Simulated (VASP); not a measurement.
# Nd3Si2I (P-3m1) in VASP: a series of runs

Nd3Si2I is run at these levels: PBE; tasks: single point.

Everything below comes from runs of VASP 6.6.1. Logs are shortened: lines on timing, memory, paths and dates and some standing lists are left out, and cuts for length are marked.

### Step 1. The cell of the first run

It takes space group P-3m1 (No. 164, trigonal). The conventional cell has a = 5.346 Å, b = 5.346 Å, c = 6.452 Å, α = 90.00°, β = 90.00°, γ = 120.00°. Nd (site symmetry 3m) has 5 Si at 3.15 to 3.31 Å and 3 I at 3.35 Å and 6 Nd at 3.64 to 4.02 Å within 4.1 Å. Within 4.2 Å of Nd (site symmetry -3m) lie 2 I at 3.23 Å and 6 Si at 3.32 Å and 6 Nd at 3.64 Å. Si (site symmetry 3m) has 8 Nd at 3.15 to 3.32 Å and 3 I at 3.69 Å and 3 Si at 3.92 Å within 4.1 Å. Within 4.2 Å of I (site symmetry -3m) lie 8 Nd at 3.23 to 3.35 Å and 6 Si at 3.69 Å.

The cell was generated, and may not be a known phase.

### Step 2. Single point, PBE

INCAR reads:

```
SYSTEM = Nd3Si2I
ALGO = Normal
EDIFF = 1E-6
ENCUT = 500
GGA = PE
GGA_COMPAT = .FALSE.
ISIF = 2
ISMEAR = 0
LASPH = .TRUE.
LCHARG = .FALSE.
LMAXMIX = 6
LREAL = .FALSE.
LWAVE = .FALSE.
NBANDS = 33
NELM = 200
PREC = Accurate
SIGMA = 0.1
```

KPOINTS reads:

```
k-points
0
G
  6 6 4
  0 0 0
```

POSCAR reads:

```
Nd3Si2I
1.0
    5.3463419879      0.0000000000      0.0000000000
   -2.6731709939      4.6300679788      0.0000000000
    0.0000000000      0.0000000000      6.4524695286
Nd Si I
3 2 1
Direct
    0.3333333333      0.6666666667      0.7000254943
    0.6666666667      0.3333333333      0.2999745057
    0.0000000000      0.0000000000      0.0000000000
    0.3333333333      0.6666666667      0.1875673532
    0.6666666667      0.3333333333      0.8124326468
    0.0000000000      0.0000000000      0.5000000000
```

Potentials or basis: VASP PAW PBE potentials, release 64 (Nd_3, Si, I), 4f in core.

Run with:

```bash
$ cat potpaw_PBE.64/Nd_3/POTCAR potpaw_PBE.64/Si/POTCAR potpaw_PBE.64/I/POTCAR > POTCAR
$ mpirun -np 1 vasp_std > vasp.out
```

OUTCAR:

```text
SYSTEM = Nd3Si2I
   EDIFF = 1E-6
   ENCUT = 500
   GGA = PE
   ISIF = 2
   ISMEAR = 0
   LASPH = .TRUE.
   LREAL = .FALSE.
   NELM = 200
   PREC = Accurate

 ion  position               nearest neighbor table
   1  0.333  0.667  0.700-   4 3.15   5 3.17   5 3.17   5 3.17   4 3.31   6 3.35   6 3.35   6 3.35
                             3 3.64   3 3.64   3 3.64
   2  0.667  0.333  0.300-   5 3.15   4 3.17   4 3.17   4 3.17   5 3.31   6 3.35   6 3.35   6 3.35
                             3 3.64   3 3.64   3 3.64
   3  0.000  0.000  0.000-   6 3.23   6 3.23   4 3.32   5 3.32   4 3.32   5 3.32   5 3.32   4 3.32
                             1 3.64   2 3.64   1 3.64   2 3.64   1 3.64   2 3.64
   4  0.333  0.667  0.188-   1 3.15   2 3.17   2 3.17   2 3.17   1 3.31   3 3.32   3 3.32   3 3.32

   5  0.667  0.333  0.812-   2 3.15   1 3.17   1 3.17   1 3.17   2 3.31   3 3.32   3 3.32   3 3.32

   6  0.000  0.000  0.500-   3 3.23   3 3.23   1 3.35   2 3.35   1 3.35   2 3.35   2 3.35   1 3.35

  LATTYP: Found a hexagonal cell.
 ALAT       =     5.3463419879
 C/A-ratio  =     1.2068942734

  Lattice vectors:

 A1 = (   5.3463419879,   0.0000000000,   0.0000000000)
 A2 = (  -2.6731709939,   4.6300679788,   0.0000000000)
 A3 = (   0.0000000000,   0.0000000000,   6.4524695286)

Analysis of symmetry for initial positions (statically):
=====================================================================
 Subroutine PRICEL returns:
 Original cell was already a primitive cell.

 Routine SETGRP: Setting up the symmetry group for a
 hexagonal supercell.

 Subroutine GETGRP returns: Found 12 space group operations
 (whereof 12 operations were pure point group operations)
 out of a pool of 24 trial point group operations.

The static configuration has the point symmetry D_3d.

Analysis of symmetry for dynamics (positions and initial velocities):
=====================================================================
 Subroutine PRICEL returns:
 Original cell was already a primitive cell.

 Routine SETGRP: Setting up the symmetry group for a
 hexagonal supercell.

 Subroutine GETGRP returns: Found 12 space group operations
 (whereof 12 operations were pure point group operations)
 out of a pool of 24 trial point group operations.

The dynamic configuration has the point symmetry D_3d.

 Subroutine INISYM returns: Found 12 space group operations
 (whereof 12 operations are pure point group operations),
 and found     1 'primitive' translations

----------------------------------------------------------------------------------------

                                     Primitive cell

  volume of cell :     159.7240

  direct lattice vectors                    reciprocal lattice vectors
     5.346341988  0.000000000  0.000000000     0.187043777  0.107989775  0.000000000
    -2.673170994  4.630067979  0.000000000     0.000000000  0.215979550  0.000000000
     0.000000000  0.000000000  6.452469529     0.000000000  0.000000000  0.154979422

  length of vectors
     5.346341988  5.346341988  6.452469529     0.215979550  0.215979550  0.154979422

  position of ions in fractional coordinates (direct lattice)
     0.333333333  0.666666667  0.700025494
     0.666666667  0.333333333  0.299974506
     0.000000000  0.000000000  0.000000000
     0.333333333  0.666666667  0.187567353
     0.666666667  0.333333333  0.812432647
     0.000000000  0.000000000  0.500000000

  ion indices of the primitive-cell ions
   primitive index   ion index
                 1           1
                 2           2
                 3           3
                 4           4
                 5           5
                 6           6

----------------------------------------------------------------------------------------

 KPOINTS: k-points

Automatic generation of k-mesh.
 Grid dimensions read from file:
 generate k-points for:    6    6    4

 Generating k-lattice:

  Cartesian coordinates                     Fractional coordinates (reciprocal lattice)
     0.031173963  0.017998296  0.000000000     0.166666667 -0.000000000  0.000000000
     0.000000000  0.035996592  0.000000000     0.000000000  0.166666667  0.000000000
     0.000000000  0.000000000  0.038744856     0.000000000  0.000000000  0.250000000

  Length of vectors
     0.035996592  0.035996592  0.038744856

  Shift w.r.t. Gamma in fractional coordinates (k-lattice)
     0.000000000  0.000000000  0.000000000

 Subroutine IBZKPT returns following result:
 ===========================================

 Found     24 irreducible k-points:

 Following reciprocal coordinates:
            Coordinates               Weight
  0.000000  0.000000  0.000000      1.000000
  0.166667  0.000000  0.000000      6.000000
  0.333333  0.000000  0.000000      6.000000
  0.500000  0.000000  0.000000      3.000000
  0.166667  0.166667  0.000000      6.000000
  0.333333  0.166667  0.000000     12.000000
[... 16 lines left out ...]
  0.333333  0.166667  0.500000     12.000000
  0.333333  0.333333  0.500000      2.000000
   k-points           NKPTS =     24   k-points in BZ     NKDIM =     24   number of bands    NBANDS=     33
   number of dos      NEDOS =    301   number of ions     NIONS =      6
   total plane-waves  NPLWV =  76800
   dimension x,y,z NGX =    40 NGY =   40 NGZ =   48
   dimension x,y,z NGXF=    80 NGYF=   80 NGZF=   96
   ions per type =               3   2   1
   NGX,Y,Z   is equivalent  to a cutoff of  12.44, 12.44, 12.37 a.u.
   NGXF,Y,Z  is equivalent  to a cutoff of  24.88, 24.88, 24.73 a.u.
 SYSTEM =  Nd3Si2I
   PREC   = accura    normal or accurate (medium, high low for compatibility)
   ISTART =      0    job   : 0-new  1-cont  2-samecut
   ICHARG =      2    charge: 1-file 2-atom 10-const
   ISPIN  =      1    spin polarized calculation?
   LNONCOLLINEAR =      F non collinear calculations
   LSORBIT =      F    spin-orbit coupling
   LASPH  =      T    aspherical Exc in radial PAW
   ENCUT  =  500.0 eV  36.75 Ry    6.06 a.u.   9.75  9.75 11.76*2*pi/ulx,y,z
   NELM   =    200;   NELMIN=  2; NELMDL= -5     # of ELM steps
   EDIFF  = 0.1E-05   stopping-criterion for ELM
   LREAL  =      F    real-space projection
   EDIFFG = 0.1E-04   stopping-criterion for IOM
   NSW    =      0    number of steps for IOM
   IBRION =     -1    ionic relax: 0-MD 1-quasi-New 2-CG
   NFREE  =      0    steps in history (QN), initial steepest desc. (CG)
   ISIF   =      2    stress and relaxation
   ISYM   =      2    0-nonsym 1-usesym 2-fastsym
   POTIM  = 0.5000    time-step for ionic-motion
   TEBEG  =    0.0;   TEEND  =   0.0 temperature during run
   PSTRESS=    0.0 pullay stress
   NELECT =      48.0000    total number of electrons
   NUPDOWN=      -1.0000    fix difference up-down
   EMIN   =  10.00;   EMAX   =-10.00  energy-range for DOS
   EFERMI =   0.00;   METHOD = LEGACY
   ISMEAR =     0;   SIGMA  =   0.10  broadening in eV -4-tet -1-fermi 0-gaus
   EFERMI_NEDOS =   21; number of points for ismear=-14 and -15
   IALGO  =     38    algorithm
   IMIX   =      4    mixing-type and parameters
     AMIX     =   0.40;   BMIX     =  1.00
     AMIX_MAG =   1.60;   BMIX_MAG =  1.00
  volume/ion in A,a.u.               =      26.62       179.65
  Fermi-wavevector in a.u.,A,eV,Ry     =   1.096559  2.072195 16.360203  1.202441
  Thomas-Fermi vector in A             =   2.232903
   LORBIT       =      0    0 simple, 1 ext, 2 COOP (PROOUT), +10 PAW based schemes
   GGA     = PE    functional components
   LHFCALC =     F    Hartree Fock is set to
   AEXX    =    0.0000 exact exchange contribution
   IVDW    =     0    specifies the selected vdW correction
   LEPSILON=     F    determine dielectric tensor
   LRPA    =     F    only Hartree local field effects (RPA)
 non-spin polarized calculation
 Gauss-broadening in eV      SIGMA  =   0.10
  energy-cutoff  :      500.00
  volume of cell :      159.72
 maximum number of plane-waves:      4072
 NGX is ok and might be reduce to    40
   NGX = 19   NGY = 19   NGZ = 23

 number of electron      48.0000001 magnetization

 Free energy of the ion-electron system (eV)
  ---------------------------------------------------
  ext. energy  EPLUGINS =         0.00000000
  ---------------------------------------------------
  free energy    TOTEN  =       -29.45537698 eV

  energy without entropy =      -29.43400147  energy(sigma->0) =      -29.44468922

 E-fermi :   5.6123     XC(G=0): -10.1206

 val. band max:        5.6072166081   @ k =   0.3333   0.1667   0.0000
 cond. band min:       5.6128894597   @ k =   0.3333   0.0000   0.5000
 fundamental gap:      0.0056728516
 Fermi energy:         5.6122521500

 k-point     1 :       0.0000    0.0000    0.0000
  band No.  band energies     occupation
      1     -32.6489      2.00000
      2     -32.4489      2.00000
      3     -32.4397      2.00000
      4     -14.0238      2.00000
      5     -13.8513      2.00000
      6     -13.8513      2.00000
[... 25 lines left out ...]
     32       8.4579      0.00000
     33       8.9371      0.00000

 k-point     2 :       0.1667    0.0000    0.0000
  band No.  band energies     occupation
      1     -32.6462      2.00000
      2     -32.4502      2.00000
      3     -32.4408      2.00000
      4     -14.0540      2.00000
      5     -13.9019      2.00000
      6     -13.8858      2.00000
[... 25 lines left out ...]
     32       8.6214      0.00000
     33       8.7485      0.00000
[... 754 lines left out ...]
     32       8.8147      0.00000
     33       9.3786      0.00000

 k-point    24 :       0.3333    0.3333    0.5000
  band No.  band energies     occupation
      1     -32.6364      2.00000
      2     -32.4497      2.00000
      3     -32.4497      2.00000
      4     -14.2048      2.00000
      5     -13.9752      2.00000
      6     -13.9752      2.00000
[... 25 lines left out ...]
     32       8.4845      0.00000
     33       8.4845      0.00000

------------------------ aborting loop because EDIFF is reached ----------------------------------------

  FORCE on cell =-STRESS in cart. coord.  units (eV):
  Direction    XX          YY          ZZ          XY          YZ          ZX
  --------------------------------------------------------------------------------------
  -------------------------------------------------------------------------------------
  Total        0.6772324      0.6772324     -1.1888902      0.0000000      0.0000000     -0.0000000
  in kB        6.7932599      6.7932599    -11.9256559      0.0000000      0.0000000     -0.0000000
  external PRESSURE =       0.5536213 kB  Pullay stress =       0.0000000 kB

 VOLUME and BASIS-vectors are now :
 -----------------------------------------------------------------------------
  energy-cutoff  :      500.00
  volume of cell :      159.72
      direct lattice vectors                 reciprocal lattice vectors
     5.346341988  0.000000000  0.000000000     0.187043777  0.107989775  0.000000000
    -2.673170994  4.630067979  0.000000000     0.000000000  0.215979550  0.000000000
     0.000000000  0.000000000  6.452469529     0.000000000  0.000000000  0.154979422

 POSITION                                       TOTAL-FORCE (eV/Angst)
 -----------------------------------------------------------------------------------
     -0.00000      3.08671      4.51689        -0.000000      0.000000      0.159534
      2.67317      1.54336      1.93558         0.000000     -0.000000     -0.159534
      0.00000      0.00000      0.00000         0.000000      0.000000      0.000000
     -0.00000      3.08671      1.21027         0.000000      0.000000      0.035144
      2.67317      1.54336      5.24220         0.000000     -0.000000     -0.035144
      0.00000      0.00000      3.22623         0.000000      0.000000      0.000000
 -----------------------------------------------------------------------------------
    total drift:                               -0.000000     -0.000000     -0.000000

  FREE ENERGIE OF THE ION-ELECTRON SYSTEM (eV)
  ---------------------------------------------------
  free  energy   TOTEN  =       -29.4553769757 eV

  energy  without entropy=      -29.4340014652  energy(sigma->0) =      -29.44468922
```

Wall time 68 s (1 thread of AMD EPYC 9R45 (Zen 5), shared host); peak memory 0.29 GiB.

Results:

```yaml
Free_energy: -29.4554 eV
Pressure: 0.1 GPa
Largest_force: 0.160 eV/Å
Band_gap_on_the_k_mesh: zero (bands 24 and 25 overlap by 0.32 eV)
```

Forces in eV/Å, atoms in the order of the input:
```
Nd   0.000  0.000  0.160
Nd   0.000  0.000 -0.160
Nd   0.000  0.000  0.000
Si   0.000  0.000  0.035
Si   0.000  0.000 -0.035
I    0.000  0.000  0.000
```

Caveat: spin-orbit coupling is left out, which moves the levels of the heavy elements; the 4f electrons are frozen in the core, so they carry no moment and show no levels; the run has no spin polarisation. Spin polarisation is off, so any magnetic state and its effect on volume and gap are missing.

### Step 3. Single point, PBE

This run uses another cell than the first one, of 30.16 Å³/atom.

INCAR reads:

```
SYSTEM = Nd3Si2I
  ALGO = Normal
  EDIFF = 1E-6
  ENCUT = 500
  GGA = PE
  GGA_COMPAT = .False.
  ISIF = 2
  ISMEAR = 0
  LASPH = .True.
  LCHARG = .True.
  LELF = .True.
  LMAXMIX = 6
  LREAL = .False.
  LVHAR = .True.
  LWAVE = .False.
  NBANDS = 33
  NELM = 200
  PREC = Accurate
  SIGMA = 0.1
```

KPOINTS reads:

```
k-points
0
Gamma
  6 6 2
  0 0 0
```

POSCAR reads:

```
Nd3Si2I
1.0
    4.3103942457      0.0000000000      0.0000000000
   -2.1551971229      3.7329109171      0.0000000000
    0.0000000000      0.0000000000     11.2482526773
Nd Si I
3 2 1
Direct
    0.3333333333      0.6666666667      0.2094013680
    0.0000000000      0.0000000000      0.5000000000
    0.6666666667      0.3333333333      0.7905986320
    0.3333333333      0.6666666667      0.6577796018
    0.6666666667      0.3333333333      0.3422203982
    0.0000000000      0.0000000000      0.0000000000
```

Potentials or basis: VASP PAW PBE potentials, release 64 (Nd_3, Si, I), 4f in core.

Run with:

```bash
$ cat potpaw_PBE.64/Nd_3/POTCAR potpaw_PBE.64/Si/POTCAR potpaw_PBE.64/I/POTCAR > POTCAR
$ mpirun -np 1 vasp_std > vasp.out
```

Run time: 53 s. Hardware: 1 thread of AMD EPYC 9R45 (Zen 5), shared host; peak memory 0.28 GiB.

It converged, with:

| Property | Result |
| --- | --- |
| Free energy | -31.3721 eV |
| Pressure | 0.2 GPa |
| Largest force | 0.031 eV/Å |
| Band gap on the k mesh | zero (bands 24 and 25 overlap by 0.20 eV) |

Forces in eV/Å, atoms in the order of the input:
```
Nd   0.000  0.000 -0.031
Nd   0.000  0.000  0.000
Nd   0.000  0.000  0.031
Si   0.000  0.000 -0.007
Si   0.000  0.000  0.007
I    0.000  0.000  0.000
```

Levels at points of the mesh, in eV from the Fermi level:
```
           k point  band 21  band 22  band 23  band 24  band 25  band 26  band 27  band 28
(0.00, 0.00, 0.00)    -0.86    -0.40     0.14     0.14     1.13     1.22     1.22     1.82
(0.50, 0.00, 0.00)    -0.87    -0.74    -0.62    -0.36     0.14     1.77     2.13     2.33
(0.00, 0.00, 0.50)    -0.66    -0.66    -0.24    -0.24     1.33     1.41     1.41     1.55
(0.50, 0.00, 0.50)    -0.84    -0.73    -0.62    -0.13    -0.06     1.34     1.85     3.38
```

Caveat: spin-orbit coupling is left out, which moves the levels of the heavy elements; the 4f electrons are frozen in the core, so they carry no moment and show no levels; the run has no spin polarisation.

The gap in the log of VASP goes by the Fermi energy; the results here count the filled bands.